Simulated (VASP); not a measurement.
# Ta in VASP: single point with PBE+D3(BJ)

Aim: the single point of Ta with PBE+D3(BJ).

All numbers are computed with VASP 6.6.1; they aren't measurements. Logs are shortened: lines on timing, memory, paths and dates and some standing lists are left out, and cuts for length are marked.

**1. The cell of the first run**

The cell holds a slab with vacuum, 16 atoms: a = 6.570 Å, b = 6.570 Å, c = 24.494 Å, α = 90.00°, β = 90.00°, γ = 90.00°.

**2. Single point, PBE+D3(BJ)**

File INCAR:

```
SYSTEM = Ta
PREC = Accurate ; ENCUT = 400
EDIFF = 1E-6 ; ISMEAR = 0
SIGMA = 0.1 ; LREAL = .False.
LASPH = .True. ; NELM = 120
ALGO = Normal ; ISIF = 2
LWAVE = .False. ; LCHARG = .True.
LDIPOL = .True. ; IDIPOL = 3
DIPOL = 0.5 0.5 0.426 ; GGA = PE
IVDW = 12 ; LELF = .True.
LVHAR = .True. ; LVACPOTAV = .True.
NBANDS = 102 ; GGA_COMPAT = .False.
NELMDL = -8
```

File KPOINTS:

```
Automatic mesh
0
Gamma
  3 3 1
  0 0 0
```

File POSCAR:

```
Ta
1.0
    6.5698933884      0.0000000000      0.0000000000
    0.0000000000      6.5698933884      0.0000000000
    0.0000000000      0.0000000000     24.4939200413
Ta
16
Direct
    0.2500000000      0.7500000000      0.3266116647
    0.2500000000      0.2500000000      0.3266116647
    0.7500000000      0.7500000000      0.3266116647
    0.7500000000      0.2500000000      0.3266116647
    0.5000000000      0.5000000000      0.3936680340
    0.5000000000      0.0000000000      0.3936680340
    0.0000000000      0.5000000000      0.3936680340
    0.0000000000      0.0000000000      0.3936680340
    0.7519128145      0.2487900262      0.4601560189
    0.7457902751      0.7505726645      0.4615715671
    0.2483484858      0.2487657665      0.4599977260
    0.2547502661      0.7505146934      0.4614234844
    0.0014798892     -0.0084026599      0.5217685280
    0.0011065258      0.5078377345      0.5226387608
    0.5008781483      0.0170685906      0.5277237536
    0.4992265603      0.4732177778      0.5235857860
```

Potentials or basis: VASP PAW PBE potentials, release 64 (Ta_pv).

On the command line:

```
> cat potpaw_PBE.64/Ta_pv/POTCAR > POTCAR
> mpirun -np 1 vasp_std > vasp.out
```

OUTCAR:

```text
SYSTEM = Ta
   PREC = Accurate
   ENCUT = 400
   EDIFF = 1E-6
   ISMEAR = 0
   LREAL = .False.
   LASPH = .True.
   NELM = 120
   ISIF = 2
   GGA = PE
   IVDW = 12
   NELMDL = -8
 IVDW          = 12

 ion  position               nearest neighbor table
   1  0.250  0.750  0.327-   5 2.84   6 2.84   7 2.84   8 2.84   2 3.28   3 3.28   2 3.28   3 3.28
                            12 3.30
   2  0.250  0.250  0.327-   5 2.84   6 2.84   7 2.84   8 2.84  11 3.27   4 3.28   1 3.28   1 3.28
                             4 3.28
   3  0.750  0.750  0.327-   5 2.84   6 2.84   7 2.84   8 2.84   1 3.28   4 3.28   4 3.28   1 3.28
                            10 3.31
   4  0.750  0.250  0.327-   5 2.84   6 2.84   7 2.84   8 2.84   9 3.27   3 3.28   2 3.28   3 3.28
                             2 3.28
   5  0.500  0.500  0.394-  12 2.84  10 2.84   3 2.84   4 2.84   1 2.84   2 2.84  11 2.85   9 2.85
                            16 3.19   7 3.28   6 3.28   6 3.28   7 3.28
   6  0.500  0.000  0.394-  12 2.83  11 2.84  10 2.84   9 2.84   1 2.84   2 2.84   3 2.84   4 2.84
                             5 3.28   8 3.28   5 3.28   8 3.28  15 3.29
   7  0.000  0.500  0.394-  11 2.83   9 2.83   3 2.84   4 2.84   1 2.84   2 2.84  12 2.87  10 2.88
                            14 3.16   8 3.28   5 3.28   8 3.28   5 3.28
   8  0.000  0.000  0.394-  11 2.82   9 2.82   3 2.84   4 2.84   1 2.84   2 2.84  10 2.87  12 2.87
                            13 3.14   7 3.28   6 3.28   7 3.28   6 3.28
   9  0.752  0.249  0.460-  16 2.71  15 2.79  13 2.80  14 2.81   8 2.82   7 2.83   6 2.84   5 2.85
                            11 3.26   4 3.27  10 3.27  10 3.30  11 3.31
  10  0.746  0.751  0.462-  13 2.74  14 2.76   6 2.84   5 2.84   8 2.87  16 2.87   7 2.88  15 2.88
                            12 3.23   9 3.27   9 3.30   3 3.31  12 3.34
  11  0.248  0.249  0.460-  16 2.71  13 2.79  15 2.80  14 2.81   8 2.82   7 2.83   6 2.84   5 2.85
                             9 3.26   2 3.27  12 3.27  12 3.30   9 3.31
  12  0.255  0.751  0.461-  13 2.73  14 2.75   6 2.83   5 2.84  16 2.87   8 2.87   7 2.87  15 2.88
                            10 3.23  11 3.27  11 3.30   1 3.30  10 3.34
  13  0.001  0.992  0.522-  12 2.73  10 2.74  11 2.79   9 2.80   8 3.14  14 3.18  15 3.29  15 3.30
                            14 3.39
  14  0.001  0.508  0.523-  12 2.75  10 2.76  11 2.81   9 2.81   7 3.16  13 3.18  16 3.28  16 3.31
                            13 3.39
  15  0.501  0.017  0.528-   9 2.79  11 2.80  10 2.88  12 2.88  16 3.00   6 3.29  13 3.29  13 3.30
                            16 3.57
  16  0.499  0.473  0.524-  11 2.71   9 2.71  12 2.87  10 2.87  15 3.00   5 3.19  14 3.28  14 3.31
                            15 3.57

  LATTYP: Found a simple tetragonal cell.
 ALAT       =     6.5698933884
 C/A-ratio  =     3.7282066227

  Lattice vectors:

 A1 = (   6.5698933884,   0.0000000000,   0.0000000000)
 A2 = (   0.0000000000,   6.5698933884,   0.0000000000)
 A3 = (   0.0000000000,   0.0000000000,  24.4939200413)

Analysis of symmetry for initial positions (statically):
=====================================================================
 Subroutine PRICEL returns:
 Original cell was already a primitive cell.

 Routine SETGRP: Setting up the symmetry group for a
 simple tetragonal supercell.

 Subroutine GETGRP returns: Found  1 space group operations
 (whereof  1 operations were pure point group operations)
 out of a pool of 16 trial point group operations.

The static configuration has the point symmetry C_1 .

Analysis of symmetry for dynamics (positions and initial velocities):
=====================================================================
 Subroutine PRICEL returns:
 Original cell was already a primitive cell.

 Routine SETGRP: Setting up the symmetry group for a
 simple tetragonal supercell.

 Subroutine GETGRP returns: Found  1 space group operations
 (whereof  1 operations were pure point group operations)
 out of a pool of 16 trial point group operations.

The dynamic configuration has the point symmetry C_1 .

 Subroutine INISYM returns: Found  1 space group operations
 (whereof  1 operations are pure point group operations),
 and found     1 'primitive' translations

----------------------------------------------------------------------------------------

                                     Primitive cell

  volume of cell :    1057.2433

  direct lattice vectors                    reciprocal lattice vectors
     6.569893388  0.000000000  0.000000000     0.152209471  0.000000000  0.000000000
     0.000000000  6.569893388  0.000000000     0.000000000  0.152209471  0.000000000
     0.000000000  0.000000000 24.493920041     0.000000000  0.000000000  0.040826458

  length of vectors
     6.569893388  6.569893388 24.493920041     0.152209471  0.152209471  0.040826458

[... 51 lines left out ...]

  Length of vectors
     0.050736490  0.050736490  0.040826458

  Shift w.r.t. Gamma in fractional coordinates (k-lattice)
     0.000000000  0.000000000  0.000000000

 Subroutine IBZKPT returns following result:
 ===========================================

 Found      5 irreducible k-points:

 Following reciprocal coordinates:
            Coordinates               Weight
  0.000000  0.000000  0.000000      1.000000
  0.333333  0.000000  0.000000      2.000000
  0.000000  0.333333  0.000000      2.000000
  0.333333  0.333333  0.000000      2.000000
 -0.333333  0.333333  0.000000      2.000000
   k-points           NKPTS =      5   k-points in BZ     NKDIM =      5   number of bands    NBANDS=    102
   number of dos      NEDOS =    301   number of ions     NIONS =     16
   total plane-waves  NPLWV = 368640
   dimension x,y,z NGX =    48 NGY =   48 NGZ =  160
   dimension x,y,z NGXF=    96 NGYF=   96 NGZF=  320
   ions per type =              16
   NGX,Y,Z   is equivalent  to a cutoff of  12.15, 12.15, 10.86 a.u.
   NGXF,Y,Z  is equivalent  to a cutoff of  24.29, 24.29, 21.72 a.u.
 SYSTEM =  Ta
   PREC   = accura    normal or accurate (medium, high low for compatibility)
   ISTART =      0    job   : 0-new  1-cont  2-samecut
   ICHARG =      2    charge: 1-file 2-atom 10-const
   ISPIN  =      1    spin polarized calculation?
   LNONCOLLINEAR =      F non collinear calculations
   LSORBIT =      F    spin-orbit coupling
   LASPH  =      T    aspherical Exc in radial PAW
   ENCUT  =  400.0 eV  29.40 Ry    5.42 a.u.  10.71 10.71 39.94*2*pi/ulx,y,z
   NELM   =    120;   NELMIN=  2; NELMDL= -8     # of ELM steps
   EDIFF  = 0.1E-05   stopping-criterion for ELM
   LREAL  =      F    real-space projection
   EDIFFG = 0.1E-04   stopping-criterion for IOM
   NSW    =      0    number of steps for IOM
   IBRION =     -1    ionic relax: 0-MD 1-quasi-New 2-CG
   NFREE  =      0    steps in history (QN), initial steepest desc. (CG)
   ISIF   =      2    stress and relaxation
   ISYM   =      2    0-nonsym 1-usesym 2-fastsym
   POTIM  = 0.5000    time-step for ionic-motion
   TEBEG  =    0.0;   TEEND  =   0.0 temperature during run
   PSTRESS=    0.0 pullay stress
   NELECT =     176.0000    total number of electrons
   NUPDOWN=      -1.0000    fix difference up-down
   EMIN   =  10.00;   EMAX   =-10.00  energy-range for DOS
   EFERMI =   0.00;   METHOD = LEGACY
   ISMEAR =     0;   SIGMA  =   0.10  broadening in eV -4-tet -1-fermi 0-gaus
   EFERMI_NEDOS =   21; number of points for ismear=-14 and -15
   IALGO  =     38    algorithm
   IMIX   =      4    mixing-type and parameters
     AMIX     =   0.40;   BMIX     =  1.00
     AMIX_MAG =   1.60;   BMIX_MAG =  1.00
  volume/ion in A,a.u.               =      66.08       445.91
  Fermi-wavevector in a.u.,A,eV,Ry     =   0.900577  1.701843 11.034849  0.811039
  Thomas-Fermi vector in A             =   2.023552
   LORBIT       =      0    0 simple, 1 ext, 2 COOP (PROOUT), +10 PAW based schemes
   GGA     = PE    functional components
   LHFCALC =     F    Hartree Fock is set to
   AEXX    =    0.0000 exact exchange contribution
   IVDW    =    12    specifies the selected vdW correction
   LEPSILON=     F    determine dielectric tensor
   LRPA    =     F    only Hartree local field effects (RPA)
 non-spin polarized calculation
 Gauss-broadening in eV      SIGMA  =   0.10
  energy-cutoff  :      400.00
  volume of cell :     1057.24
 maximum number of plane-waves:     19243
 NGX is ok and might be reduce to    48

 dipolmoment           0.000000      0.000000      0.019369 electrons x Angstroem

 number of electron     176.0000042 magnetization

 dipolmoment           0.000000      0.000000     -0.027963 electrons x Angstroem

 Free energy of the ion-electron system (eV)
  ---------------------------------------------------
  ext. energy  EPLUGINS =         0.00000000
  ---------------------------------------------------
  free energy    TOTEN  =      -173.93921629 eV

  energy without entropy =     -173.80178979  energy(sigma->0) =     -173.87050304

 E-fermi :  -1.1008     XC(G=0):  -4.4092

 val. band max:       -1.1060882578   @ k =   0.3333   0.3333   0.0000
 cond. band min:      -1.0863408265   @ k =   0.0000   0.0000   0.0000
 fundamental gap:      0.0197474313
 Fermi energy:        -1.1008460427

 k-point     1 :       0.0000    0.0000    0.0000
  band No.  band energies     occupation
      1     -36.0840      2.00000
      2     -36.0787      2.00000
      3     -36.0668      2.00000
      4     -36.0660      2.00000
      5     -36.0588      2.00000
      6     -36.0554      2.00000
[... 504 lines left out ...]
     99      -0.5378      0.00000
    100      -0.3690      0.00000
 [bands above 100 left out]

------------------------ aborting loop because EDIFF is reached ----------------------------------------

 Edisp (eV)   -6.52322

 E8    (eV) :    -3.5723

  FORCE on cell =-STRESS in cart. coord.  units (eV):
  Direction    XX          YY          ZZ          XY          YZ          ZX
  --------------------------------------------------------------------------------------
  -------------------------------------------------------------------------------------
  Total     -19.09553   -18.48759    -4.93625     0.02548     0.36176    -0.08242
  in kB     -28.93792   -28.01663    -7.48053     0.03862     0.54822    -0.12490
  external pressure =      -21.48 kB  Pullay stress =        0.00 kB

 VOLUME and BASIS-vectors are now :
 -----------------------------------------------------------------------------
  energy-cutoff  :      400.00
  volume of cell :     1057.24
      direct lattice vectors                 reciprocal lattice vectors
     6.569893388  0.000000000  0.000000000     0.152209471  0.000000000  0.000000000
     0.000000000  6.569893388  0.000000000     0.000000000  0.152209471  0.000000000
     0.000000000  0.000000000 24.493920041     0.000000000  0.000000000  0.040826458

 POSITION                                       TOTAL-FORCE (eV/Angst)
 -----------------------------------------------------------------------------------
      1.64247      4.92742      8.00000        -0.015840      0.021174      0.624094
      1.64247      1.64247      8.00000         0.056073     -0.018642      0.598551
      4.92742      4.92742      8.00000         0.019045      0.024917      0.635017
      4.92742      1.64247      8.00000        -0.055951     -0.019452      0.606871
      3.28495      3.28495      9.64247         0.014090     -0.037387     -0.553555
      3.28495      0.00000      9.64247         0.022069     -0.002821     -0.749624
[... 8 lines left out ...]
      3.29072      0.11214     12.92602        -0.007970     -0.128393     -0.724057
      3.27987      3.10899     12.82467         0.012088      0.323321      0.120153
 -----------------------------------------------------------------------------------
    total drift:                               -0.000409      0.000345      0.001443

  FREE ENERGIE OF THE ION-ELECTRON SYSTEM (eV)
  ---------------------------------------------------
  free  energy   TOTEN  =      -180.4624364772 eV

  energy  without entropy=     -180.3250099784  energy(sigma->0) =     -180.39372323

 vacuum level on the upper side and lower side of the slab         2.772         2.890
```

It took 18 min on 1 thread of Oxide Virtual Turin-like, shared host; peak memory 0.76 GiB.

Results:

```yaml
Free_energy: -180.4624 eV
Largest_force: 0.750 eV/Å
Band_gap_on_the_k_mesh: zero (bands 88 and 89 overlap by 0.13 eV)
Dispersion_energy_per_atom: -0.408 eV
```

Forces on the atoms (eV/Å):
```
Ta  -0.016  0.021  0.624
Ta   0.056 -0.019  0.599
Ta   0.019  0.025  0.635
Ta  -0.056 -0.019  0.607
Ta   0.014 -0.037 -0.554
Ta   0.022 -0.003 -0.750
Ta  -0.011  0.284 -0.595
Ta  -0.009 -0.284 -0.533
Ta  -0.082 -0.050  0.110
Ta   0.061 -0.041  0.037
Ta   0.090 -0.060  0.111
Ta  -0.061 -0.036  0.042
Ta  -0.027  0.028  0.350
Ta  -0.006 -0.003 -0.079
Ta  -0.008 -0.128 -0.724
Ta   0.012  0.323  0.120
```

Caveat: spin-orbit coupling is left out, which moves the levels of the heavy elements.
